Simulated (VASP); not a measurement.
# TiW16Se36 (a cell with a defect) in VASP: notebook

TiW16Se36 (a cell with a defect) is run at these levels: PBE; tasks: single point.

Everything below comes from runs of VASP 6.6.1. Logs are shortened: lines on timing, memory, paths and dates and some standing lists are left out, and cuts for length are marked.

### 1 The cell of the first run

The cell holds a defect, 53 atoms: a = 9.750 Å, b = 9.750 Å, c = 12.826 Å, α = 90.00°, β = 90.00°, γ = 120.00°.

### 2 Single point, PBE

The input, INCAR:

```
SYSTEM = TiW16Se36
  PREC = Accurate
  ENCUT = 400
  EDIFF = 1E-6
  ISMEAR = -1
  SIGMA = 0.01
  LREAL = Auto
  LASPH = .True.
  NELM = 120
  ALGO = Normal
  ISIF = 2
  LWAVE = .False.
  LCHARG = .False.
  GGA = PE
  NELECT = 456.0
  NBANDS = 258
  GGA_COMPAT = .False.
```

The input, KPOINTS:

```
Automatic mesh
0
Gamma
  1 1 1
  0.25 0.25 0.25
```

The input, POSCAR:

```
TiW16Se36
1.0
    9.7497821400      0.0000000800      0.0000000000
   -4.8748911500      8.4435589800      0.0000000000
    0.0000000000      0.0000000000     12.8261208300
W Ti Se
16 1 36
Direct
    0.2219630779      0.1119925833      0.7498503349
    0.2213996288      0.4450604290      0.7497938096
    0.1205915463      0.5616885014      0.2514133496
    0.2214325938      0.7782092833      0.7497514742
    0.1096743861      0.8857449813      0.2503484134
    0.5537923116      0.1111133300      0.7498334163
    0.4565301131      0.2161562403      0.2474852718
    0.5551182564      0.4445933243      0.7500836089
    0.5555701340      0.7790854509      0.7495942169
    0.4505914275      0.8988742759      0.2526751496
    0.8885712948      0.1111595159      0.7496339796
    0.7686757292      0.2130316070      0.2504611521
    0.8887261036      0.4463845089      0.7499421008
    0.7787375539      0.5542643746      0.2474991497
    0.8884140309      0.7784982546      0.7496387355
    0.7722297390      0.8873210877      0.2524417977
    0.1118836766      0.2292195738      0.2507451039
    0.1108904231      0.2230337936      0.8834581515
    0.2261604332      0.1157328307      0.3783844753
    0.1115885509      0.2228999638      0.6162092268
    0.2250102024      0.1147199877      0.1217642513
    0.1113538491      0.5556435387      0.8837171543
    0.2205695043      0.4451897584      0.3881475207
    0.1110591780      0.5554039478      0.6161579253
    0.2248633048      0.4434850270      0.1172186057
    0.1108489628      0.8889708722      0.8831388032
    0.2238287479      0.7807203097      0.3840043350
    0.1111416683      0.8898471615      0.6162468844
    0.2257333570      0.7799165017      0.1180592340
    0.4446198826      0.2229274372      0.8839441130
    0.5569871593      0.1138832520      0.3909421302
    0.4445185235      0.2229171335      0.6158147974
    0.5581401558      0.1064097447      0.1095580666
    0.4446177280      0.5560909772      0.8829631461
    0.5425154033      0.4494032630      0.3641090757
    0.4444957791      0.5557886166      0.6166183139
    0.5581671363      0.4373830945      0.1131197826
    0.4441334287      0.8886155687      0.8833187485
    0.5531300571      0.7793982338      0.3845663911
    0.4446160635      0.8889586704      0.6160131426
    0.5450545468      0.7609290077      0.1311520469
    0.7776862943      0.2224810583      0.8827478043
    0.8913708193      0.1135117231      0.3835130719
    0.7778340667      0.2227846033      0.6170132891
    0.8900006403      0.1104556658      0.1190073772
    0.7769851973      0.5555281782      0.8838270862
    0.8900425278      0.4427815259      0.3785328444
    0.7768399188      0.5554080867      0.6160993729
    0.8947118940      0.4421618819      0.1211784935
    0.7773021437      0.8890150416      0.8834445075
    0.8848737029      0.7742640212      0.3825760778
    0.7774079443      0.8889599700      0.6157008892
    0.8865002036      0.7775131250      0.1178016347
```

Potentials or basis: VASP PAW PBE potentials, release 64 (W_sv, Ti_sv, Se).

Command:

```bash
$ cat potpaw_PBE.64/W_sv/POTCAR potpaw_PBE.64/Ti_sv/POTCAR potpaw_PBE.64/Se/POTCAR > POTCAR
$ mpirun -np 1 vasp_std > vasp.out
```

OUTCAR:

```text
SYSTEM = TiW16Se36
   PREC = Accurate
   ENCUT = 400
   EDIFF = 1E-6
   ISMEAR = -1
   LREAL = Auto
   LASPH = .True.
   NELM = 120
   ISIF = 2
   GGA = PE
   NELECT = 456.0

 ion  position               nearest neighbor table
   1  0.222  0.112  0.750-  20 2.54  18 2.54  28 2.54  26 2.54  32 2.55  30 2.55   6 3.24   8 3.25
                            11 3.25   2 3.25   4 3.25  15 3.25
   2  0.221  0.445  0.750-  24 2.53  22 2.53  18 2.54  20 2.54  36 2.54  34 2.54   4 3.25  13 3.25
                             1 3.25  11 3.25   8 3.26   9 3.26
   3  0.121  0.562  0.251-  27 2.51  29 2.51  23 2.53  49 2.54  47 2.54  25 2.55  17 3.20   5 3.21
                            10 3.25  14 3.30  12 3.42
   4  0.221  0.778  0.750-  26 2.53  28 2.54  38 2.54  24 2.54  22 2.55  40 2.55  13 3.24   6 3.24
                             2 3.25  15 3.25   1 3.25   9 3.25
   5  0.110  0.886  0.250-  27 2.52  29 2.53  53 2.54  21 2.54  19 2.54  51 2.55   3 3.21  14 3.23
                            10 3.26  16 3.30   7 3.30
   6  0.554  0.111  0.750-  32 2.54  30 2.54  38 2.54  40 2.54  42 2.55  44 2.55   1 3.24   4 3.24
                             8 3.24   9 3.25  11 3.26  13 3.27
   7  0.457  0.216  0.247-  35 2.49  31 2.51  33 2.51  21 2.54  37 2.54  19 2.57  12 3.06  10 3.07
                            14 3.22   5 3.30
   8  0.555  0.445  0.750-  34 2.53  36 2.54  30 2.54  46 2.54  48 2.54  32 2.54  13 3.24   6 3.24
                             1 3.25  15 3.25   2 3.26   9 3.26
   9  0.556  0.779  0.750-  40 2.53  38 2.53  50 2.54  52 2.54  36 2.54  34 2.54  11 3.24   6 3.25
                            15 3.25   4 3.25   2 3.26   8 3.26
  10  0.451  0.899  0.253-  41 2.51  39 2.53  31 2.54  33 2.54  27 2.55  29 2.57   7 3.07  12 3.08
                            16 3.19   3 3.25   5 3.26
  11  0.889  0.111  0.750-  44 2.53  42 2.54  50 2.54  18 2.54  52 2.54  20 2.54   9 3.24  15 3.24
                             1 3.25   2 3.25   6 3.26  13 3.27
  12  0.769  0.213  0.250-  45 2.53  33 2.54  43 2.54  31 2.54  47 2.54  49 2.55   7 3.06  10 3.08
                            16 3.19  14 3.28   3 3.42
  13  0.889  0.446  0.750-  48 2.54  46 2.54  24 2.54  44 2.54  42 2.54  22 2.55   4 3.24  15 3.24
                             8 3.24   2 3.25   6 3.27  11 3.27
  14  0.779  0.554  0.247-  35 2.50  53 2.51  49 2.52  47 2.52  37 2.54  51 2.54   7 3.22   5 3.23
                            12 3.28  16 3.28   3 3.30
  15  0.888  0.778  0.750-  50 2.54  52 2.54  26 2.54  28 2.54  48 2.55  46 2.55  13 3.24  11 3.24
                             9 3.25   4 3.25   1 3.25   8 3.25
  16  0.772  0.887  0.252-  41 2.47  39 2.51  51 2.53  43 2.55  45 2.55  53 2.56  12 3.19  10 3.19
                            14 3.28   5 3.30
  17  0.112  0.229  0.251-  25 2.49  43 2.52  45 2.52  19 2.53  21 2.54  23 2.54   3 3.20
  18  0.111  0.223  0.883-   2 2.54   1 2.54  11 2.54
  19  0.226  0.116  0.378-  17 2.53   5 2.54   7 2.57
  20  0.112  0.223  0.616-   1 2.54   2 2.54  11 2.54
  21  0.225  0.115  0.122-  17 2.54   7 2.54   5 2.54
  22  0.111  0.556  0.884-   2 2.53  13 2.55   4 2.55
  23  0.221  0.445  0.388-   3 2.53  17 2.54
  24  0.111  0.555  0.616-   2 2.53  13 2.54   4 2.54
  25  0.225  0.443  0.117-  17 2.49   3 2.55
  26  0.111  0.889  0.883-   4 2.53  15 2.54   1 2.54
[... 263 lines left out ...]
   EFERMI_NEDOS =   21; number of points for ismear=-14 and -15
   IALGO  =     38    algorithm
   IMIX   =      4    mixing-type and parameters
     AMIX     =   0.40;   BMIX     =  1.00
     AMIX_MAG =   1.60;   BMIX_MAG =  1.00
  volume/ion in A,a.u.               =      19.92       134.44
  Fermi-wavevector in a.u.,A,eV,Ry     =   1.237441  2.338425 20.834062  1.531260
  Thomas-Fermi vector in A             =   2.372008
   LORBIT       =      0    0 simple, 1 ext, 2 COOP (PROOUT), +10 PAW based schemes
   GGA     = PE    functional components
   LHFCALC =     F    Hartree Fock is set to
   AEXX    =    0.0000 exact exchange contribution
   IVDW    =     0    specifies the selected vdW correction
   LEPSILON=     F    determine dielectric tensor
   LRPA    =     F    only Hartree local field effects (RPA)
 non-spin polarized calculation
  energy-cutoff  :      400.00
  volume of cell :     1055.88
 maximum number of plane-waves:     19189
   NGX = 31   NGY = 31   NGZ = 41

 number of electron     456.0000026 magnetization

 Free energy of the ion-electron system (eV)
  ---------------------------------------------------
  ext. energy  EPLUGINS =         0.00000000
  ---------------------------------------------------
  free energy    TOTEN  =      -339.17917720 eV

  energy without entropy =     -339.17910174  energy(sigma->0) =     -339.17913947

 E-fermi :   6.9903     XC(G=0): -10.9043

 val. band max:        6.9240730070   @ k =  -0.2500   0.5000   0.2500
 cond. band min:       7.0619307514   @ k =   0.5000   0.2500   0.2500
 fundamental gap:      0.1378577444
 Fermi energy:         6.9902727591

 k-point     1 :       0.2500    0.2500    0.2500
  band No.  band energies     occupation
      1     -68.3311      2.00000
      2     -68.3168      2.00000
      3     -68.3134      2.00000
      4     -68.3042      2.00000
      5     -68.3019      2.00000
      6     -68.2973      2.00000
[... 1447 lines left out ...]
    239       8.1291      0.00000
    240       8.1441      0.00000
 [bands above 240 left out]

------------------------ aborting loop because EDIFF is reached ----------------------------------------

  FORCE on cell =-STRESS in cart. coord.  units (eV):
  Direction    XX          YY          ZZ          XY          YZ          ZX
  --------------------------------------------------------------------------------------
  -------------------------------------------------------------------------------------
  Total       81.3138571     81.9443633     65.5616388     -4.8882479      0.6748981     -0.4668731
  in kB      123.3841470    124.3408654     99.4820214     -7.4173372      1.0240780     -0.7084247
  external PRESSURE =     115.7356779 kB  Pullay stress =       0.0000000 kB

 VOLUME and BASIS-vectors are now :
 -----------------------------------------------------------------------------
  energy-cutoff  :      400.00
  volume of cell :     1055.88
      direct lattice vectors                 reciprocal lattice vectors
     9.749782140  0.000000080  0.000000000     0.102566394  0.059216736  0.000000000
    -4.874891150  8.443558980  0.000000000    -0.000000001  0.118433471  0.000000000
     0.000000000  0.000000000 12.826120830     0.000000000  0.000000000  0.077965896

 POSITION                                       TOTAL-FORCE (eV/Angst)
 -----------------------------------------------------------------------------------
      1.61814      0.94562      9.61767         0.102770     -0.073754      0.003705
     -0.01102      3.75789      9.61695         0.092281     -0.039718      0.010292
     -1.56243      4.74265      3.22466        -0.228226     -0.007649      0.100835
     -1.63477      6.57086      9.61640         0.076624     -0.052759      0.010229
     -3.24861      7.47884      3.21100        -0.128833      0.168790      0.020462
      4.85769      0.93819      9.61745         0.105689     -0.005664      0.005525
[... 45 lines left out ...]
      3.24598      7.50599      7.89705        -0.060709      0.040006     -0.042081
      4.85289      6.56498      1.51094         0.007110      0.025201     -0.029582
 -----------------------------------------------------------------------------------
    total drift:                                0.030322     -0.026950      0.001919

  FREE ENERGIE OF THE ION-ELECTRON SYSTEM (eV)
  ---------------------------------------------------
  free  energy   TOTEN  =      -339.1791772044 eV

  energy  without entropy=     -339.1791017431  energy(sigma->0) =     -339.17913947
```

Wall time 41 min (1 thread of Intel Xeon Platinum 8375C at 2.90GHz (Ice Lake), shared host); peak memory 1.1 GiB.

Results:

- Free energy: -339.1792 eV
- Largest force: 0.250 eV/Å

Forces on the atoms (eV/Å):
```
W    0.103 -0.074  0.004
W    0.092 -0.040  0.010
W   -0.228 -0.008  0.101
W    0.077 -0.053  0.010
W   -0.129  0.169  0.020
W    0.106 -0.006  0.006
W   -0.062  0.194 -0.065
W    0.135 -0.045 -0.008
W    0.100 -0.112  0.004
W   -0.161 -0.123  0.009
W    0.123 -0.042  0.009
W   -0.006  0.215  0.002
W    0.132 -0.063  0.016
W   -0.082 -0.132 -0.058
W    0.085 -0.074  0.014
W    0.105  0.039 -0.058
Ti  -0.169  0.064  0.017
Se  -0.024  0.016  0.063
Se   0.098 -0.022 -0.012
Se  -0.092  0.039 -0.073
Se   0.071 -0.057 -0.074
Se  -0.059  0.018  0.061
Se  -0.040  0.036 -0.004
Se  -0.063  0.025 -0.091
Se   0.059  0.089 -0.078
Se  -0.059  0.060  0.055
Se   0.041 -0.066  0.050
Se  -0.046  0.000 -0.029
Se   0.045 -0.061 -0.010
Se  -0.054  0.000  0.054
Se   0.089 -0.017 -0.067
Se  -0.060  0.042 -0.025
Se   0.067 -0.042  0.053
Se  -0.068  0.036  0.063
Se   0.083 -0.046  0.105
Se  -0.044  0.028 -0.050
Se   0.097 -0.084  0.089
Se  -0.020  0.015  0.063
Se  -0.040 -0.065  0.080
Se  -0.056  0.026 -0.061
Se  -0.033 -0.079 -0.097
Se  -0.029  0.028  0.047
Se   0.035 -0.004 -0.027
Se  -0.043  0.023 -0.061
Se   0.012 -0.019  0.039
Se  -0.028  0.050  0.047
Se   0.018 -0.002  0.135
Se  -0.043  0.030 -0.067
Se   0.053 -0.021 -0.188
Se  -0.044  0.026  0.052
Se   0.011  0.025 -0.007
Se  -0.061  0.040 -0.042
Se   0.007  0.025 -0.030
```

Caveat: the cell carries a net charge on a neutralising background, which shifts energy and pressure; the cell is charged against a uniform background, so pressure and absolute levels hang on convention; spin-orbit coupling is left out, which moves the levels of the heavy elements.

### 3 Single point, PBE

The input, INCAR:

```
SYSTEM = TiW16Se36
PREC     = Accurate       ! precision mode
ENCUT    = 400            ! plane-wave cutoff, eV
EDIFF    = 1E-6           ! SCF threshold, eV
ISMEAR   = -1             ! smearing method
SIGMA    = 0.01           ! smearing width, eV
LREAL    = Auto         
LASPH    = .TRUE.         ! aspherical terms in the spheres
NELM     = 120            ! most SCF steps
ALGO     = Normal         ! electronic algorithm
ISIF     = 2              ! what is computed and relaxed
LWAVE    = .FALSE.        ! write WAVECAR
LCHARG   = .FALSE.        ! write CHGCAR
GGA      = PE             ! functional
NELECT   = 456.0        
NBANDS   = 258            ! bands
GGA_COMPAT= .FALSE.
```

KPOINTS is that of step 2.

The input, POSCAR:

```
TiW16Se36
1.0
    9.7497821400      0.0000000800      0.0000000000
   -4.8748911500      8.4435589800      0.0000000000
    0.0000000000      0.0000000000     12.8261208300
W Ti Se
16 1 36
Direct
    0.2195664494      0.1106090435      0.7496824743
    0.2190530698      0.4443202199      0.7496947150
    0.1191677378      0.5579949168      0.2499442382
    0.2193793499      0.7783299670      0.7492473467
    0.1090725115      0.8875277604      0.2504358132
    0.5523957524      0.1102617934      0.7495300510
    0.4586435182      0.2115524943      0.2484826895
    0.5530141390      0.4437738831      0.7498360672
    0.5537431958      0.7778433207      0.7493794209
    0.4566326199      0.8996318947      0.2539834953
    0.8855810958      0.1095866010      0.7496115254
    0.7693193525      0.2125610708      0.2509814185
    0.8844051985      0.4434525700      0.7494706410
    0.7783338241      0.5570130971      0.2489804238
    0.8855339694      0.7774502369      0.7495414340
    0.7731676424      0.8843481707      0.2539682920
    0.2098338851      0.3061202023      0.2455613854
    0.1082183897      0.2212389344      0.8828363735
    0.2295053639      0.1192940067      0.3773126781
    0.1089298160      0.2215325310      0.6165150870
    0.2294665297      0.1157301067      0.1198857410
    0.1074634927      0.5554695600      0.8819582436
    0.2279801236      0.4633167117      0.3953410440
    0.1076133097      0.5549232264      0.6167054798
    0.2156575421      0.4563898934      0.0973403429
    0.1082000931      0.8878356874      0.8827940380
    0.2258608309      0.7823362160      0.3811822814
    0.1086319752      0.8890050995      0.6158902684
    0.2290593148      0.7831523410      0.1211846528
    0.4423656299      0.2214208451      0.8836834730
    0.5600746994      0.1126458591      0.3930462738
    0.4421502843      0.2216779641      0.6156727435
    0.5605915735      0.1035255343      0.1089932816
    0.4425266796      0.5548656645      0.8826950993
    0.5434213566      0.4471859515      0.3680146213
    0.4423351330      0.5546206257      0.6167046221
    0.5511552627      0.4375297152      0.1187833812
    0.4419859316      0.8873001281      0.8829275936
    0.5568176586      0.7802415985      0.3886301296
    0.4425249965      0.8876297285      0.6156537198
    0.5437818238      0.7545307579      0.1349634876
    0.7753613597      0.2205432499      0.8831391151
    0.9095575548      0.1219401593      0.3751925515
    0.7756025929      0.2206312459      0.6160190680
    0.9042724265      0.1144432022      0.1271403896
    0.7745967661      0.5545602215      0.8835967749
    0.8885392486      0.4406086270      0.3781736555
    0.7743629771      0.5542809554      0.6158650854
    0.8884209167      0.4391430128      0.1217726716
    0.7747853221      0.8879057937      0.8839936993
    0.8891299013      0.7758441605      0.3841500533
    0.7751053003      0.8883287196      0.6149411115
    0.8883628235      0.7780844481      0.1177825330
```

Potentials or basis: VASP PAW PBE potentials, release 64 (W_sv, Ti_sv, Se).

Command:

```bash
$ cat potpaw_PBE.64/W_sv/POTCAR potpaw_PBE.64/Ti_sv/POTCAR potpaw_PBE.64/Se/POTCAR > POTCAR
$ mpirun -np 1 vasp_std > vasp.out
```

Wall time 42 min (1 thread of Intel Xeon Platinum 8375C at 2.90GHz (Ice Lake), shared host); peak memory 1.1 GiB.

The run converged. Its results:

| Quantity | Value |
| --- | --- |
| Free energy | -337.7713 eV |
| Largest force | 1.790 eV/Å |

Forces on the atoms (eV/Å):
```
W    0.111 -0.087 -0.004
W    0.133 -0.058  0.016
W   -0.072  0.169 -0.023
W    0.087 -0.068  0.004
W   -0.044  0.199 -0.025
W    0.097 -0.034  0.004
W   -0.163  0.276 -0.063
W    0.144 -0.034 -0.003
W    0.082 -0.101 -0.009
W   -0.030 -0.171  0.006
W    0.144  0.001  0.002
W   -0.043  0.491 -0.036
W    0.119 -0.024  0.030
W   -0.220 -0.196 -0.009
W    0.117 -0.071 -0.009
W    0.048 -0.059 -0.073
Ti  -1.176 -1.330  0.223
Se  -0.021  0.040  0.072
Se   0.237 -0.168  0.164
Se  -0.076  0.053 -0.073
Se   0.244 -0.199 -0.203
Se  -0.040  0.027  0.075
Se   0.069  0.112  0.144
Se  -0.043  0.019 -0.083
Se   0.158  0.188 -0.093
Se  -0.041  0.073  0.072
Se   0.027 -0.042  0.028
Se  -0.043  0.003 -0.020
Se   0.024 -0.064 -0.033
Se  -0.060  0.011  0.039
Se   0.109 -0.009 -0.075
Se  -0.058  0.036 -0.025
Se   0.091  0.033  0.057
Se  -0.081  0.044  0.062
Se   0.055 -0.069  0.012
Se  -0.050  0.024 -0.058
Se   0.015 -0.036  0.087
Se  -0.042  0.014  0.055
Se  -0.008 -0.027 -0.011
Se  -0.063  0.027 -0.040
Se   0.016  0.135 -0.146
Se  -0.027  0.049  0.037
Se   0.165  0.164 -0.062
Se  -0.032  0.046 -0.056
Se   0.212  0.285  0.085
Se  -0.032  0.028  0.043
Se   0.081  0.107  0.091
Se  -0.054  0.028 -0.083
Se   0.097  0.080 -0.128
Se  -0.042  0.045  0.056
Se  -0.049  0.009  0.026
Se  -0.042  0.026 -0.032
Se  -0.027  0.007 -0.020
```

Levels at points of the mesh, in eV from the Fermi level:
| k point | band 225 | band 226 | band 227 | band 228 | band 229 | band 230 | band 231 | band 232 |
| --- | --- | --- | --- | --- | --- | --- | --- | --- |
| (0.25, 0.25, 0.25) | -0.64 | -0.42 | -0.40 | -0.29 | 0.21 | 0.35 | 0.39 | 0.50 |

Caveat: the cell carries a net charge on a neutralising background, which shifts energy and pressure; the cell is charged against a uniform background, so pressure and absolute levels hang on convention; spin-orbit coupling is left out, which moves the levels of the heavy elements.
